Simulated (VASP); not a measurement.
# MnAs (P6_3/mmc) in VASP: electric field gradients with PBE

Aim: the electric field gradients of MnAs with PBE.

Everything below comes from runs of VASP 6.6.1. Logs are shortened: lines on timing, memory, paths and dates and some standing lists are left out, and cuts for length are marked.

### Step 1. The cell of the first run

Symmetry: P6_3/mmc, No. 194, hexagonal system. Conventional cell: a = 3.710 Å, b = 3.710 Å, c = 5.691 Å, α = 90.00°, β = 90.00°, γ = 120.00°. Within 3.4 Å of Mn (site symmetry -3m) lie 6 As at 2.57 Å and 2 Mn at 2.85 Å. Within 3.4 Å of As (site symmetry -6m2) lie 6 Mn at 2.57 Å.

### Step 2. Electric field gradients, PBE, collinear spin, ferromagnetic start

INCAR reads:

```
PREC     = Accurate       # precision mode
ENCUT    = 400            # plane-wave cutoff, eV
EDIFF    = 1E-8           # SCF threshold, eV
ISMEAR   = 0              # smearing method
SIGMA    = 0.05           # smearing width, eV
LREAL    = F              # projectors in reciprocal space
LASPH    = T              # aspherical terms in the spheres
NELM     = 200            # most SCF steps
ALGO     = Normal         # electronic algorithm
ISIF     = 2              # what is computed and relaxed
LWAVE    = F              # write WAVECAR
LCHARG   = F              # write CHGCAR
ISPIN    = 2              # spin polarisation
MAGMOM   = 3.14 3.14 0 0  # initial moments
LORBIT   = 11             # projections on sites
LMAXMIX  = 4              # l up to which the mixer works
GGA      = PE             # functional
LEFG     = T            
NBANDS   = 30             # bands
GGA_COMPAT= F
```

KPOINTS reads:

```
Automatic mesh
0
Gamma
  12 12 8
```

POSCAR reads:

```
MnAs
1.0
    3.7100000000      0.0000000000      0.0000000000
   -1.8550000000      3.2129542480      0.0000000000
    0.0000000000      0.0000000000      5.6910000000
Mn As
2 2
Direct
    0.0000000000      0.0000000000      0.0000000000
    0.0000000000      0.0000000000      0.5000000000
    0.3333333333      0.6666666667      0.2500000000
    0.6666666667      0.3333333333      0.7500000000
```

Potentials or basis: VASP PAW PBE potentials, release 64 (Mn_pv, As).

The run is started by

```bash
$ cat potpaw_PBE.64/Mn_pv/POTCAR potpaw_PBE.64/As/POTCAR > POTCAR
$ mpirun -np 1 vasp_std > vasp.out
```

OUTCAR:

```text
PREC = Accurate
   ENCUT = 400
   EDIFF = 1E-8
   ISMEAR = 0
   LREAL = F
   LASPH = T
   NELM = 200
   ISIF = 2
   ISPIN = 2
   LORBIT = 11
   GGA = PE

 ion  position               nearest neighbor table
   1  0.000  0.000  0.000-   3 2.57   4 2.57   3 2.57   4 2.57   4 2.57   3 2.57   2 2.85   2 2.85

   2  0.000  0.000  0.500-   3 2.57   4 2.57   3 2.57   4 2.57   4 2.57   3 2.57   1 2.85   1 2.85

   3  0.333  0.667  0.250-   1 2.57   2 2.57   1 2.57   2 2.57   1 2.57   2 2.57
   4  0.667  0.333  0.750-   1 2.57   2 2.57   1 2.57   2 2.57   1 2.57   2 2.57

  LATTYP: Found a hexagonal cell.
 ALAT       =     3.7100000000
 C/A-ratio  =     1.5339622642

  Lattice vectors:

 A1 = (   3.7100000000,   0.0000000000,   0.0000000000)
 A2 = (  -1.8550000000,   3.2129542480,   0.0000000000)
 A3 = (   0.0000000000,   0.0000000000,   5.6910000000)

Analysis of symmetry for initial positions (statically):
=====================================================================
 Subroutine PRICEL returns:
 Original cell was already a primitive cell.

 Routine SETGRP: Setting up the symmetry group for a
 hexagonal supercell.

 Subroutine GETGRP returns: Found 24 space group operations
 (whereof 12 operations were pure point group operations)
 out of a pool of 24 trial point group operations.

The static configuration has the point symmetry D_3d.
 The point group associated with its full space group is D_6h.

Analysis of symmetry for dynamics (positions and initial velocities):
=====================================================================
 Subroutine PRICEL returns:
 Original cell was already a primitive cell.

 Routine SETGRP: Setting up the symmetry group for a
 hexagonal supercell.

 Subroutine GETGRP returns: Found 24 space group operations
 (whereof 12 operations were pure point group operations)
 out of a pool of 24 trial point group operations.

The dynamic configuration has the point symmetry D_3d.
 The point group associated with its full space group is D_6h.

Analysis of structural, dynamic, and magnetic symmetry:
=====================================================================
 Subroutine PRICEL returns:
 Original cell was already a primitive cell.

 Routine SETGRP: Setting up the symmetry group for a
 hexagonal supercell.

 Subroutine GETGRP returns: Found 24 space group operations
 (whereof 12 operations were pure point group operations)
 out of a pool of 24 trial point group operations.

The overall configuration has the point symmetry D_3d.
 The point group associated with its full space group is D_6h.

 Subroutine INISYM returns: Found 24 space group operations
 (whereof 12 operations are pure point group operations),
 and found     1 'primitive' translations

----------------------------------------------------------------------------------------

                                     Primitive cell

  volume of cell :      67.8371

  direct lattice vectors                    reciprocal lattice vectors
     3.710000000  0.000000000  0.000000000     0.269541779  0.155620019  0.000000000
    -1.855000000  3.212954248  0.000000000     0.000000000  0.311240037  0.000000000
     0.000000000  0.000000000  5.691000000     0.000000000  0.000000000  0.175716043

  length of vectors
     3.710000000  3.710000000  5.691000000     0.311240037  0.311240037  0.175716043

  position of ions in fractional coordinates (direct lattice)
     0.000000000  0.000000000  0.000000000
     0.000000000  0.000000000  0.500000000
     0.333333333  0.666666667  0.250000000
     0.666666667  0.333333333  0.750000000

  ion indices of the primitive-cell ions
   primitive index   ion index
                 1           1
                 2           2
                 3           3
                 4           4

----------------------------------------------------------------------------------------

 KPOINTS: Automatic mesh

Automatic generation of k-mesh.
 Grid dimensions read from file:
 generate k-points for:   12   12    8

 Generating k-lattice:

  Cartesian coordinates                     Fractional coordinates (reciprocal lattice)
[... 47 lines left out ...]
   ions per type =               2   2
   NGX,Y,Z   is equivalent  to a cutoff of  10.75, 10.75, 11.68 a.u.
   NGXF,Y,Z  is equivalent  to a cutoff of  21.51, 21.51, 23.37 a.u.
 SYSTEM =  unknown system
   PREC   = accura    normal or accurate (medium, high low for compatibility)
   ISTART =      0    job   : 0-new  1-cont  2-samecut
   ICHARG =      2    charge: 1-file 2-atom 10-const
   ISPIN  =      2    spin polarized calculation?
   LNONCOLLINEAR =      F non collinear calculations
   LSORBIT =      F    spin-orbit coupling
   LASPH  =      T    aspherical Exc in radial PAW
   ENCUT  =  400.0 eV  29.40 Ry    5.42 a.u.   6.05  6.05  9.28*2*pi/ulx,y,z
   NELM   =    200;   NELMIN=  2; NELMDL= -5     # of ELM steps
   EDIFF  = 0.1E-07   stopping-criterion for ELM
   LREAL  =      F    real-space projection
   EDIFFG = 0.1E-06   stopping-criterion for IOM
   NSW    =      0    number of steps for IOM
   IBRION =     -1    ionic relax: 0-MD 1-quasi-New 2-CG
   NFREE  =      0    steps in history (QN), initial steepest desc. (CG)
   ISIF   =      2    stress and relaxation
   ISYM   =      2    0-nonsym 1-usesym 2-fastsym
   POTIM  = 0.5000    time-step for ionic-motion
   TEBEG  =    0.0;   TEEND  =   0.0 temperature during run
   PSTRESS=    0.0 pullay stress
   NELECT =      36.0000    total number of electrons
   NUPDOWN=      -1.0000    fix difference up-down
   EMIN   =  10.00;   EMAX   =-10.00  energy-range for DOS
   EFERMI =   0.00;   METHOD = LEGACY
   ISMEAR =     0;   SIGMA  =   0.05  broadening in eV -4-tet -1-fermi 0-gaus
   EFERMI_NEDOS =   21; number of points for ismear=-14 and -15
   IALGO  =     38    algorithm
   IMIX   =      4    mixing-type and parameters
     AMIX     =   0.40;   BMIX     =  1.00
     AMIX_MAG =   1.60;   BMIX_MAG =  1.00
  volume/ion in A,a.u.               =      16.96       114.45
  Fermi-wavevector in a.u.,A,eV,Ry     =   1.325419  2.504679 23.901852  1.756737
  Thomas-Fermi vector in A             =   2.454882
   LORBIT       =     11    0 simple, 1 ext, 2 COOP (PROOUT), +10 PAW based schemes
   GGA     = PE    functional components
   LHFCALC =     F    Hartree Fock is set to
   AEXX    =    0.0000 exact exchange contribution
   IVDW    =     0    specifies the selected vdW correction
   LEPSILON=     F    determine dielectric tensor
   LRPA    =     F    only Hartree local field effects (RPA)
 spin polarized calculation
 Gauss-broadening in eV      SIGMA  =   0.05
  energy-cutoff  :      400.00
  volume of cell :       67.84
 maximum number of plane-waves:      1260
   NGX = 13   NGY = 13   NGZ = 19

 number of electron      36.0000047 magnetization       6.2340892

 Free energy of the ion-electron system (eV)
  ---------------------------------------------------
  ext. energy  EPLUGINS =         0.00000000
  ---------------------------------------------------
  free energy    TOTEN  =       -28.22043969 eV

  energy without entropy =      -28.21714113  energy(sigma->0) =      -28.21879041

 E-fermi :   6.8225     XC(G=0): -11.1671

 val. band max:        6.8216332650   @ k =   0.5000   0.0000   0.2500
 cond. band min:       6.8235724427   @ k =   0.1667   0.1667   0.3750
 fundamental gap:      0.0019391777
 Fermi energy:         6.8225184650

 spin component 1

 k-point     1 :       0.0000    0.0000    0.0000
  band No.  band energies     occupation
      1     -43.1296      1.00000
      2     -43.1296      1.00000
      3     -43.1200      1.00000
      4     -43.1200      1.00000
      5     -42.9248      1.00000
      6     -42.8295      1.00000
[... 781 lines left out ...]
     29      15.9704      0.00000
     30      16.6377      0.00000

 [... further k-points ...]

 spin component 2

 k-point     1 :       0.0000    0.0000    0.0000
  band No.  band energies     occupation
      1     -39.6936      1.00000
      2     -39.6936      1.00000
      3     -39.6925      1.00000
      4     -39.6819      1.00000
      5     -39.6819      1.00000
      6     -39.5807      1.00000
[... 781 lines left out ...]
     29      16.4987      0.00000
     30      16.8035      0.00000

 [... further k-points ...]

------------------------ aborting loop because EDIFF is reached ----------------------------------------

  FORCE on cell =-STRESS in cart. coord.  units (eV):
  Direction    XX          YY          ZZ          XY          YZ          ZX
  --------------------------------------------------------------------------------------
  -------------------------------------------------------------------------------------
  Total       -1.3883161     -1.3883161     -2.3675661      0.0000000      0.0000000      0.0000000
  in kB      -32.7892830    -32.7892830    -55.9172323      0.0000000      0.0000000      0.0000000
  external PRESSURE =     -40.4985994 kB  Pullay stress =       0.0000000 kB

 VOLUME and BASIS-vectors are now :
 -----------------------------------------------------------------------------
  energy-cutoff  :      400.00
  volume of cell :       67.84
      direct lattice vectors                 reciprocal lattice vectors
     3.710000000  0.000000000  0.000000000     0.269541779  0.155620019  0.000000000
    -1.855000000  3.212954248  0.000000000     0.000000000  0.311240037  0.000000000
     0.000000000  0.000000000  5.691000000     0.000000000  0.000000000  0.175716043

 POSITION                                       TOTAL-FORCE (eV/Angst)
 -----------------------------------------------------------------------------------
      0.00000      0.00000      0.00000         0.000000     -0.000000     -0.000000
      0.00000      0.00000      2.84550         0.000000     -0.000000     -0.000000
     -0.00000      2.14197      1.42275         0.000000     -0.000000     -0.000000
      1.85500      1.07098      4.26825        -0.000000      0.000000      0.000000
 -----------------------------------------------------------------------------------
    total drift:                               -0.000000      0.000000      0.000000

  FREE ENERGIE OF THE ION-ELECTRON SYSTEM (eV)
  ---------------------------------------------------
  free  energy   TOTEN  =       -28.2204396866 eV

  energy  without entropy=      -28.2171411281  energy(sigma->0) =      -28.21879041

 Electric field gradients (V/A^2)
---------------------------------------------------------------------
 ion       V_xx      V_yy      V_zz      V_xy      V_xz      V_yz
---------------------------------------------------------------------
   1      19.469    19.458   -38.927    -0.009     0.000    -0.000
   2      19.469    19.458   -38.927    -0.009    -0.000     0.000
   3      -5.954    -5.954    11.908    -0.000     0.000     0.000
   4      -5.954    -5.954    11.908    -0.000     0.000     0.000
---------------------------------------------------------------------

 Electric field gradients after diagonalization (V/A^2)
 (convention: |V_zz| > |V_xx| > |V_yy|)
----------------------------------------------------------------------
 ion       V_xx      V_yy      V_zz     asymmetry (V_yy - V_xx)/ V_zz
----------------------------------------------------------------------
   1      19.474    19.453   -38.927       0.001
   2      19.474    19.453   -38.927       0.001
   3      -5.955    -5.954    11.908       0.000
   4      -5.955    -5.954    11.908       0.000
----------------------------------------------------------------------

           NMR quadrupolar parameters

 Cq : quadrupolar parameter    Cq=e*Q*V_zz/h
 eta: asymmetry parameters     (V_yy - V_xx)/ V_zz
 Q  : nuclear electric quadrupole moment in mb (millibarn)
----------------------------------------------------------------------
 ion       Cq(MHz)       eta       Q (mb)
----------------------------------------------------------------------
   1      -0.094       0.001       1.000
   2      -0.094       0.001       1.000
   3       0.029       0.000       1.000
   4       0.029       0.000       1.000
----------------------------------------------------------------------

 total charge

# of ion       s       p       d       tot
------------------------------------------
    1        0.279   6.239   5.058  11.576
    2        0.279   6.239   5.058  11.576
    3        1.227   1.508   0.049   2.785
    4        1.227   1.508   0.049   2.785
--------------------------------------------------
tot          3.013  15.495  10.214  28.722

 magnetization (x)

# of ion       s       p       d       tot
------------------------------------------
    1        0.036   0.024   3.129   3.189
    2        0.036   0.024   3.129   3.189
    3        0.010  -0.147   0.008  -0.129
    4        0.010  -0.147   0.008  -0.129
--------------------------------------------------
tot          0.092  -0.246   6.273   6.119
```

It took 10 min on 1 thread of Intel Xeon 8259CL, shared host; peak memory 0.28 GiB.

What came out:

```
Free energy                                           : -28.2204 eV
Pressure                                              : -4.0 GPa
Net moment                                            : 6.23 μB per cell
Site moments                                          : Mn +3.19; As -0.13 μB
Largest electric field gradient by atom               : Mn -38.9; As +11.9 V/Å²
Valence electrons inside the program's atomic spheres : Mn 11.58; As 2.79
```

Electric field gradients, principal values (V/Å²):
```
atom   least  middle  greatest (by size)
1 Mn  19.453  19.474             -38.927
2 Mn  19.453  19.474             -38.927
3 As  -5.954  -5.955              11.908
4 As  -5.954  -5.955              11.908
```

Caveat: the cell stands under tension; without QUAD_EFG the Cq values of the log hold for a quadrupole moment of 1 mb, not for the nuclei; the run started ferromagnetic, and an antiferromagnetic order may lie lower in energy.
